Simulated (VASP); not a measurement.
# Ca3NF (Pm-3m) in VASP: single point with RPBE

Aim: the single point of Ca3NF with RPBE.

All numbers are computed with VASP 6.6.1; they aren't measurements. Logs are shortened: lines on timing, memory, paths and dates and some standing lists are left out, and cuts for length are marked.

## (1) The cell of the first run

The structure is cubic, space group Pm-3m (No. 221). The conventional cell has a = 4.737 Å, b = 4.737 Å, c = 4.737 Å, α = 90.00°, β = 90.00°, γ = 90.00°. Within 3.1 Å of N (site symmetry m-3m) lie 6 Ca at 2.37 Å. Within 4.4 Å of F (site symmetry m-3m) lie 12 Ca at 3.35 Å and 8 N at 4.10 Å. Ca (site symmetry 4/mmm) has 2 N at 2.37 Å within 3.1 Å.

## (2) Single point, RPBE

INCAR

```
PREC = Accurate
ENCUT = 600
EDIFF = 1E-6
ISMEAR = -1
SIGMA = 0.1
LREAL = False
LASPH = True
NELM = 120
ALGO = Normal
ISIF = 2
LWAVE = False
LCHARG = False
GGA = RP
NBANDS = 29
GGA_COMPAT = False
```

KPOINTS

```
Automatic mesh
0
Gamma
  4 4 4
```

POSCAR

```
Ca3NF
1.0
    4.7366330000      0.0000000000      0.0000000000
    0.0000000000      4.7366330000      0.0000000000
    0.0000000000      0.0000000000      4.7366330000
N F Ca
1 1 3
Direct
    0.5000000000      0.5000000000      0.5000000000
    0.0000000000      0.0000000000      0.0000000000
    0.0000000000      0.5000000000      0.5000000000
    0.5000000000      0.0000000000      0.5000000000
    0.5000000000      0.5000000000      0.0000000000
```

Potentials or basis: VASP PAW PBE potentials, release 64 (N, F, Ca_sv).

Started as:

```bash
> cat potpaw_PBE.64/N/POTCAR potpaw_PBE.64/F/POTCAR potpaw_PBE.64/Ca_sv/POTCAR > POTCAR
> mpirun -np 1 vasp_std > vasp.out
```

OUTCAR:

```text
PREC = Accurate
   ENCUT = 600
   EDIFF = 1E-6
   ISMEAR = -1
   LREAL = False
   LASPH = True
   NELM = 120
   ISIF = 2
   GGA = RP

 ion  position               nearest neighbor table
   1  0.500  0.500  0.500-   3 2.37   4 2.37   5 2.37   5 2.37   4 2.37   3 2.37
   2  0.000  0.000  0.000-
   3  0.000  0.500  0.500-   1 2.37   1 2.37
   4  0.500  0.000  0.500-   1 2.37   1 2.37
   5  0.500  0.500  0.000-   1 2.37   1 2.37

  LATTYP: Found a simple cubic cell.
 ALAT       =     4.7366330000

  Lattice vectors:

 A1 = (   4.7366330000,   0.0000000000,   0.0000000000)
 A2 = (   0.0000000000,   4.7366330000,   0.0000000000)
 A3 = (   0.0000000000,   0.0000000000,   4.7366330000)

Analysis of symmetry for initial positions (statically):
=====================================================================
 Subroutine PRICEL returns:
 Original cell was already a primitive cell.

 Routine SETGRP: Setting up the symmetry group for a
 simple cubic supercell.

 Subroutine GETGRP returns: Found 48 space group operations
 (whereof 48 operations were pure point group operations)
 out of a pool of 48 trial point group operations.

The static configuration has the point symmetry O_h .

Analysis of symmetry for dynamics (positions and initial velocities):
=====================================================================
 Subroutine PRICEL returns:
 Original cell was already a primitive cell.

 Routine SETGRP: Setting up the symmetry group for a
 simple cubic supercell.

 Subroutine GETGRP returns: Found 48 space group operations
 (whereof 48 operations were pure point group operations)
 out of a pool of 48 trial point group operations.

The dynamic configuration has the point symmetry O_h .

 Subroutine INISYM returns: Found 48 space group operations
 (whereof 48 operations are pure point group operations),
 and found     1 'primitive' translations

----------------------------------------------------------------------------------------

                                     Primitive cell

  volume of cell :     106.2696

  direct lattice vectors                    reciprocal lattice vectors
     4.736633000  0.000000000  0.000000000     0.211120431  0.000000000  0.000000000
     0.000000000  4.736633000  0.000000000     0.000000000  0.211120431  0.000000000
     0.000000000  0.000000000  4.736633000     0.000000000  0.000000000  0.211120431

  length of vectors
     4.736633000  4.736633000  4.736633000     0.211120431  0.211120431  0.211120431

  position of ions in fractional coordinates (direct lattice)
     0.500000000  0.500000000  0.500000000
     0.000000000  0.000000000  0.000000000
     0.000000000  0.500000000  0.500000000
     0.500000000  0.000000000  0.500000000
     0.500000000  0.500000000  0.000000000

  ion indices of the primitive-cell ions
   primitive index   ion index
                 1           1
                 2           2
                 3           3
                 4           4
                 5           5

----------------------------------------------------------------------------------------

 KPOINTS: Automatic mesh

Automatic generation of k-mesh.
 Grid dimensions read from file:
 generate k-points for:    4    4    4

 Generating k-lattice:

  Cartesian coordinates                     Fractional coordinates (reciprocal lattice)
     0.052780108  0.000000000  0.000000000     0.250000000  0.000000000  0.000000000
     0.000000000  0.052780108  0.000000000     0.000000000  0.250000000  0.000000000
     0.000000000  0.000000000  0.052780108     0.000000000  0.000000000  0.250000000

  Length of vectors
     0.052780108  0.052780108  0.052780108

  Shift w.r.t. Gamma in fractional coordinates (k-lattice)
     0.000000000  0.000000000  0.000000000

 Subroutine IBZKPT returns following result:
 ===========================================

 Found     10 irreducible k-points:

 Following reciprocal coordinates:
            Coordinates               Weight
  0.000000  0.000000  0.000000      1.000000
  0.250000  0.000000  0.000000      6.000000
  0.500000  0.000000  0.000000      3.000000
  0.250000  0.250000  0.000000     12.000000
  0.500000  0.250000  0.000000     12.000000
  0.500000  0.500000  0.000000      3.000000
  0.250000  0.250000  0.250000      8.000000
  0.500000  0.250000  0.250000     12.000000
  0.500000  0.500000  0.250000      6.000000
  0.500000  0.500000  0.500000      1.000000
   k-points           NKPTS =     10   k-points in BZ     NKDIM =     10   number of bands    NBANDS=     29
   number of dos      NEDOS =    301   number of ions     NIONS =      5
   total plane-waves  NPLWV =  64000
   dimension x,y,z NGX =    40 NGY =   40 NGZ =   40
   dimension x,y,z NGXF=    80 NGYF=   80 NGZF=   80
   ions per type =               1   1   3
   NGX,Y,Z   is equivalent  to a cutoff of  14.04, 14.04, 14.04 a.u.
   NGXF,Y,Z  is equivalent  to a cutoff of  28.08, 28.08, 28.08 a.u.
 SYSTEM =  unknown system
   PREC   = accura    normal or accurate (medium, high low for compatibility)
   ISTART =      0    job   : 0-new  1-cont  2-samecut
   ICHARG =      2    charge: 1-file 2-atom 10-const
   ISPIN  =      1    spin polarized calculation?
   LNONCOLLINEAR =      F non collinear calculations
   LSORBIT =      F    spin-orbit coupling
   LASPH  =      T    aspherical Exc in radial PAW
   ENCUT  =  600.0 eV  44.10 Ry    6.64 a.u.   9.46  9.46  9.46*2*pi/ulx,y,z
   NELM   =    120;   NELMIN=  2; NELMDL= -5     # of ELM steps
   EDIFF  = 0.1E-05   stopping-criterion for ELM
   LREAL  =      F    real-space projection
[... 7 lines left out ...]
   TEBEG  =    0.0;   TEEND  =   0.0 temperature during run
   PSTRESS=    0.0 pullay stress
   NELECT =      42.0000    total number of electrons
   NUPDOWN=      -1.0000    fix difference up-down
   EMIN   =  10.00;   EMAX   =-10.00  energy-range for DOS
   EFERMI =   0.00;   METHOD = LEGACY
   ISMEAR =    -1;   SIGMA  =   0.10  broadening in eV -4-tet -1-fermi 0-gaus
   EFERMI_NEDOS =   21; number of points for ismear=-14 and -15
   IALGO  =     38    algorithm
   IMIX   =      4    mixing-type and parameters
     AMIX     =   0.40;   BMIX     =  1.00
     AMIX_MAG =   1.60;   BMIX_MAG =  1.00
  volume/ion in A,a.u.               =      21.25       143.43
  Fermi-wavevector in a.u.,A,eV,Ry     =   1.201402  2.270320 19.638183  1.443366
  Thomas-Fermi vector in A             =   2.337211
   LORBIT       =      0    0 simple, 1 ext, 2 COOP (PROOUT), +10 PAW based schemes
   GGA     = RP    functional components
   LHFCALC =     F    Hartree Fock is set to
   AEXX    =    0.0000 exact exchange contribution
   IVDW    =     0    specifies the selected vdW correction
   LEPSILON=     F    determine dielectric tensor
   LRPA    =     F    only Hartree local field effects (RPA)
 non-spin polarized calculation
  energy-cutoff  :      600.00
  volume of cell :      106.27
 maximum number of plane-waves:      3575
 NGX is ok and might be reduce to    40

 number of electron      42.0000001 magnetization

 Free energy of the ion-electron system (eV)
  ---------------------------------------------------
  ext. energy  EPLUGINS =         0.00000000
  ---------------------------------------------------
  free energy    TOTEN  =       -19.45714396 eV

  energy without entropy =      -19.36175698  energy(sigma->0) =      -19.40945047

 E-fermi :   4.0662     XC(G=0):  -8.7588

 val. band max:        4.0339304557   @ k =   0.2500   0.0000   0.0000
 cond. band min:       4.0980311717   @ k =   0.5000   0.2500   0.0000
 fundamental gap:      0.0641007160
 Fermi energy:         4.0661845478

 k-point     1 :       0.0000    0.0000    0.0000
  band No.  band energies     occupation
      1     -37.8525      2.00000
      2     -37.7489      2.00000
      3     -37.7489      2.00000
      4     -19.4653      2.00000
      5     -19.0396      2.00000
      6     -19.0396      2.00000
[... 21 lines left out ...]
     28       7.5321      0.00000
     29       7.5321      0.00000

 k-point     2 :       0.2500    0.0000    0.0000
  band No.  band energies     occupation
      1     -37.8392      2.00000
      2     -37.7619      2.00000
      3     -37.7488      2.00000
      4     -19.4812      2.00000
      5     -19.0068      2.00000
      6     -19.0068      2.00000
[... 21 lines left out ...]
     28       7.4183      0.00000
     29       7.5527      0.00000

 k-point     3 :       0.5000    0.0000    0.0000
  band No.  band energies     occupation
      1     -37.8179      2.00000
      2     -37.7830      2.00000
      3     -37.7487      2.00000
      4     -19.4950      2.00000
      5     -18.9588      2.00000
      6     -18.9588      2.00000
[... 21 lines left out ...]
     28       6.8436      0.00000
     29       7.8066      0.00000

 k-point     4 :       0.2500    0.2500    0.0000
  band No.  band energies     occupation
      1     -37.8274      2.00000
      2     -37.7658      2.00000
      3     -37.7562      2.00000
      4     -19.4903      2.00000
      5     -19.0179      2.00000
      6     -18.9749      2.00000
[... 21 lines left out ...]
     28       7.0032      0.00000
     29       7.4037      0.00000

 k-point     5 :       0.5000    0.2500    0.0000
  band No.  band energies     occupation
      1     -37.8075      2.00000
      2     -37.7828      2.00000
      3     -37.7586      2.00000
      4     -19.4984      2.00000
      5     -18.9912      2.00000
      6     -18.9674      2.00000
[... 21 lines left out ...]
     28       6.5204      0.00000
     29       6.8608      0.00000

 k-point     6 :       0.5000    0.5000    0.0000
  band No.  band energies     occupation
      1     -37.7831      2.00000
      2     -37.7826      2.00000
      3     -37.7826      2.00000
      4     -19.5024      2.00000
      5     -19.0299      2.00000
      6     -18.9786      2.00000
[... 21 lines left out ...]
     28       6.1424      0.00000
     29       6.2794      0.00000

 k-point     7 :       0.2500    0.2500    0.2500
  band No.  band energies     occupation
      1     -37.8175      2.00000
      2     -37.7657      2.00000
      3     -37.7657      2.00000
      4     -19.4906      2.00000
      5     -19.0610      2.00000
      6     -18.9836      2.00000
[... 21 lines left out ...]
     28       6.8958      0.00000
     29       6.8958      0.00000

 k-point     8 :       0.5000    0.2500    0.2500
  band No.  band energies     occupation
      1     -37.8001      2.00000
      2     -37.7826      2.00000
      3     -37.7655      2.00000
      4     -19.4903      2.00000
      5     -19.0717      2.00000
      6     -19.0111      2.00000
[... 21 lines left out ...]
     28       6.3461      0.00000
     29       6.4535      0.00000

 k-point     9 :       0.5000    0.5000    0.2500
  band No.  band energies     occupation
      1     -37.7827      2.00000
      2     -37.7824      2.00000
      3     -37.7824      2.00000
      4     -19.4826      2.00000
      5     -19.1332      2.00000
      6     -19.0506      2.00000
[... 21 lines left out ...]
     28       6.3161      0.00000
     29       6.3161      0.00000

 k-point    10 :       0.5000    0.5000    0.5000
  band No.  band energies     occupation
      1     -37.7822      2.00000
      2     -37.7822      2.00000
      3     -37.7822      2.00000
      4     -19.4606      2.00000
      5     -19.2378      2.00000
      6     -19.0735      2.00000
[... 21 lines left out ...]
     28       6.3190      0.00000
     29       6.3190      0.00000

------------------------ aborting loop because EDIFF is reached ----------------------------------------

  FORCE on cell =-STRESS in cart. coord.  units (eV):
  Direction    XX          YY          ZZ          XY          YZ          ZX
  --------------------------------------------------------------------------------------
  -------------------------------------------------------------------------------------
  Total        3.8666373      3.8666373      3.8666373     -0.0000000     -0.0000000      0.0000000
  in kB       58.2954703     58.2954703     58.2954703     -0.0000000     -0.0000000      0.0000000
  external PRESSURE =      58.2954703 kB  Pullay stress =       0.0000000 kB

 VOLUME and BASIS-vectors are now :
 -----------------------------------------------------------------------------
  energy-cutoff  :      600.00
  volume of cell :      106.27
      direct lattice vectors                 reciprocal lattice vectors
     4.736633000  0.000000000  0.000000000     0.211120431  0.000000000  0.000000000
     0.000000000  4.736633000  0.000000000     0.000000000  0.211120431  0.000000000
     0.000000000  0.000000000  4.736633000     0.000000000  0.000000000  0.211120431

 POSITION                                       TOTAL-FORCE (eV/Angst)
 -----------------------------------------------------------------------------------
      2.36832      2.36832      2.36832         0.000000      0.000000      0.000000
      0.00000      0.00000      0.00000         0.000000      0.000000      0.000000
      0.00000      2.36832      2.36832         0.000000      0.000000      0.000000
      2.36832      0.00000      2.36832         0.000000      0.000000      0.000000
      2.36832      2.36832      0.00000         0.000000      0.000000      0.000000
 -----------------------------------------------------------------------------------
    total drift:                               -0.000000     -0.000000     -0.000000

  FREE ENERGIE OF THE ION-ELECTRON SYSTEM (eV)
  ---------------------------------------------------
  free  energy   TOTEN  =       -19.4571439607 eV

  energy  without entropy=      -19.3617569757  energy(sigma->0) =      -19.40945047
```

It took 42 s on 1 thread of Intel Xeon 8481C, shared host; peak memory 0.25 GiB.

What came out:

```
Free energy            : -19.4571 eV
Pressure               : 5.8 GPa
Band gap on the k mesh : zero (bands 21 and 22 overlap by 0.79 eV)
```

Caveat: the cell stands under pressure; the PAW data sets were made with another functional, which shifts forces and pressure a little.

The gap in the log of VASP goes by the Fermi energy; the results here count the filled bands.